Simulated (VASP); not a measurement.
Write the native input for VASP 6.6.1 that does the following.

- Task: density of states
- Functional: PBE
- Potentials or basis: VASP PAW PBE potentials, release 64 (O, Li_sv)
- Cutoff: 650 eV
- k mesh: 12 × 12 × 12
- Occupations: fermi-dirac, width 0.03 eV
- Spin: no spin polarisation
- Dipole correction: no
- k mesh for the DOS: 18 × 18 × 18
- Occupations for the DOS: tetrahedron
- Further INCAR settings: ALGO = Normal; EDIFF = 1e-06

Li2O (fluorite type):

```
CELL_PARAMETERS angstrom
0.00000 2.31315 2.31315
2.31315 0.00000 2.31315
2.31315 2.31315 0.00000
ATOMIC_POSITIONS crystal
O 0.00000 0.00000 0.00000
Li 0.25000 0.25000 0.25000
Li 0.75000 0.75000 0.75000
```

One way to write it, as run:

POSCAR

```
Li2O
1.0
    0.0000000000      2.3131534668      2.3131534668
    2.3131534668      0.0000000000      2.3131534668
    2.3131534668      2.3131534668      0.0000000000
O Li
1 2
Direct
    0.0000000000      0.0000000000      0.0000000000
    0.2500000000      0.2500000000      0.2500000000
    0.7500000000      0.7500000000      0.7500000000
```

INCAR.step1

```
SYSTEM = Li2O
ALGO = Normal
EDIFF = 1E-6
ENCUT = 650
GGA = PE
GGA_COMPAT = .False.
ISIF = 2
ISMEAR = -1
LASPH = .True.
LCHARG = .True.
LORBIT = 11
LREAL = .False.
LWAVE = .False.
NBANDS = 13
NEDOS = 2001
NELM = 120
PREC = Accurate
SIGMA = 0.03
```

KPOINTS.step1

```
k-points
0
Gamma
  12 12 12
  0 0 0
```

INCAR.step2

```
SYSTEM = Li2O
ALGO = Normal
EDIFF = 1E-6
ENCUT = 650
GGA = PE
GGA_COMPAT = .False.
ICHARG = 11
ISIF = 2
ISMEAR = -5
LASPH = .True.
LCHARG = .False.
LORBIT = 11
LREAL = .False.
LWAVE = .False.
NEDOS = 2001
NELM = 120
PREC = Accurate
SIGMA = 0.03
```

KPOINTS.step2

```
k-points
0
Gamma
  18 18 18
  0 0 0
```

Potentials or basis: VASP PAW PBE potentials, release 64 (O, Li_sv).

Command:

```console
$ cat potpaw_PBE.64/O/POTCAR potpaw_PBE.64/Li_sv/POTCAR > POTCAR
$ cp INCAR.step1 INCAR
$ cp KPOINTS.step1 KPOINTS
$ mpirun -np 1 vasp_std > vasp.out
$ cp INCAR.step2 INCAR
$ cp KPOINTS.step2 KPOINTS
$ mpirun -np 1 vasp_std > vasp.out
```

Results of the run:

```yaml
Valence_electrons_inside_the_program's_atomic_spheres: O 5.03; Li 2.12
```

Run time: 53 s on 1 thread of Intel(R) Xeon(R) Platinum 8488C (Sapphire Rapids), on a shared host, peak memory 0.18 GiB.
